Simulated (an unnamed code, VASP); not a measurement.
## One calculation of TiO2, two programs

The input POSCAR:

```
TiO2
1.0
    4.6001622756      0.0000000000      0.0000000000
    0.0000000000      4.6001622756      0.0000000000
    0.0000000000      0.0000000000      2.9510772284
Ti O
2 4
Direct
    0.0000000000      0.0000000000      0.0000000000
    0.5000000000      0.5000000000      0.5000000000
    0.3043388831      0.3043388831      0.0000000000
    0.8043388831      0.1956611169      0.5000000000
    0.1956611169      0.8043388831      0.5000000000
    0.6956611169      0.6956611169      0.0000000000
```

The input INCAR.step1:

```
PREC = Accurate ; ENCUT = 520
EDIFF = 1E-5 ; ISMEAR = 0
SIGMA = 0.05 ; LREAL = F
LASPH = T ; NELM = 100
ALGO = Normal ; ISIF = 2
LWAVE = T ; LCHARG = F
GGA = PE ; NBANDS = 33
KPAR = 2
```

File INCAR.step2:

```
PREC = Accurate ; ENCUT = 520
EDIFF = 1E-6 ; ISMEAR = 0
SIGMA = 0.05 ; LREAL = F
LASPH = T ; NELM = 100
ALGO = Normal ; ISIF = 2
LWAVE = F ; LCHARG = F
GGA = PE ; LHFCALC = T
AEXX = 0.4 ; HFSCREEN = 0.20787
PRECFOCK = Fast ; ISTART = 1
NBANDS = 33 ; KPAR = 2
```

KPOINTS

```
Automatic mesh
0
Gamma
  4 4 4
```

Input for the unnamed code:

```yaml
crystal:
  lattice:
    - [4.6001622756, 0.0, 0.0]
    - [0.0, 4.6001622756, 0.0]
    - [0.0, 0.0, 2.9510772284]
  atoms:
    - { symbol: Ti, position: [0.0, 0.0, 0.0] }
    - { symbol: Ti, position: [0.5, 0.5, 0.5] }
    - { symbol: O, position: [0.3043388831, 0.3043388831, 0.0] }
    - { symbol: O, position: [0.8043388831, 0.1956611169, 0.5] }
    - { symbol: O, position: [0.1956611169, 0.8043388831, 0.5] }
    - { symbol: O, position: [0.6956611169, 0.6956611169, 0.0] }
basis:
  ecutwfc: 420
  ecutrho_ratio: 4
kpoints:
  mp_grid: { grid: [4, 4, 4] }
hamiltonian:
  xc: { preset: hse06, exx: { coeff: 0.4, omega: 0.20787 } }
scf:
  occupations: { method: gaussian, width: 0.05 }
  n_extra_bands: 15
output:
  forces: true
  stress: true
  eigenvalues: true
  populations: true
  dos: { projected: true, de: 0.02 }
```

Alike in both runs: task single point; functional PBE-based screened hybrid with a share of 0.4 of exact exchange and HFSCREEN = 0.20787; k mesh 4 × 4 × 4; occupations gaussian, width 0.05 eV; no spin polarisation.

|  | VASP | unnamed code |
| --- | --- | --- |
| version | VASP 6.6.1 | unnamed code |
| potentials or method | VASP PAW PBE potentials, release 64 (Ti_sv, O) | scalar-relativistic, plane waves, PAW |
| plane-wave cutoff (eV) | 520 | 420 |
| valence electrons in the cell | 48 | 48 |

```tsv
	VASP	unnamed code	unnamed code less VASP
gap on the k mesh at the Fermi level (eV)	4.37	4.40	+0.032
least direct gap on the mesh (eV)	4.37	4.40	+0.032
pressure (GPa)	-6.7	-7.3	-0.59
traceless stress, the component that is largest in VASP (GPa)	0.29	0.16	-0.124
rms of the force components (eV/Å)	0.117	0.133	+0.0162
```

VASP's potentials were made for PBE, not for PBE-based screened hybrid. Atom by atom the forces differ by 0.016 eV/Å (rms over components). The unnamed code's warnings: stress exchange threshold loose, stress scf threshold loose.

The k mesh is coarse, so the values compare programs but aren't converged.

Cost of the runs:

|  | unnamed code | VASP |
| --- | --- | --- |
| wall time | 16 s | not given |
| run on | 4 threads | 2 cores (one MPI rank each) |
| processor | Arm Neoverse V2 | Intel Xeon Platinum 8259CL (Skylake/Cascade Lake) |
| launch command | `dft run input.yaml --threads 4 --pin off --max-ram 8192MiB --backend cpu --events-out ev --progress --plain --runs-dir out` | `mpirun -np 2 vasp_std > vasp.out` |

Each time is that of a single run on a host shared with other jobs, which can slow it. A run may also have computed things that aren't shown. The unnamed code was a development build.
